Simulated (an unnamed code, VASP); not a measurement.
Si2W: VASP beside the unnamed code

```
Si W
1.0
    -1.59834    1.59834    4.15761
     1.59834   -1.59834    4.15761
     1.59834    1.59834   -4.15761
Si W
2 1
Cartesian
  0.0000 0.0000 2.9628
  0.0000 0.0000 5.3524
  0.0000 0.0000 0.0000
```

Alike in both runs: task single point; functional PBEsol; k mesh 18 × 18 × 18; occupations gaussian, width 0.1 eV; no spin polarisation.

|  | VASP | unnamed code |
| --- | --- | --- |
| version | VASP 6.6.1 | unnamed code |
| potentials or method | VASP PAW PBE potentials, release 64 (Si, W_sv) | scalar-relativistic, plane waves, PAW |
| plane-wave cutoff (eV) | 520 | 420 |
| valence electrons in the cell | 22 | 22 |

|  | VASP | unnamed code | unnamed code less VASP |
| --- | --- | --- | --- |
| gap on the k mesh at the Fermi level (eV) | none | none | - |
| pressure (GPa) | -2.4 | -2.7 | -0.27 |
| traceless stress, the component that is largest in VASP (GPa) | -6.80 | -6.66 | +0.139 |
| rms of the force components (eV/Å) | 1.392 | 1.385 | -0.0077 |

VASP's potentials were made for PBE, not for PBEsol. Atom by atom the forces differ by 0.008 eV/Å (rms over components). A gap of «none» marks a metal or a gap that the smearing closes. With one functional, cell and mesh, what is left measures potentials, basis and numerics.

Spin-orbit coupling is off throughout.
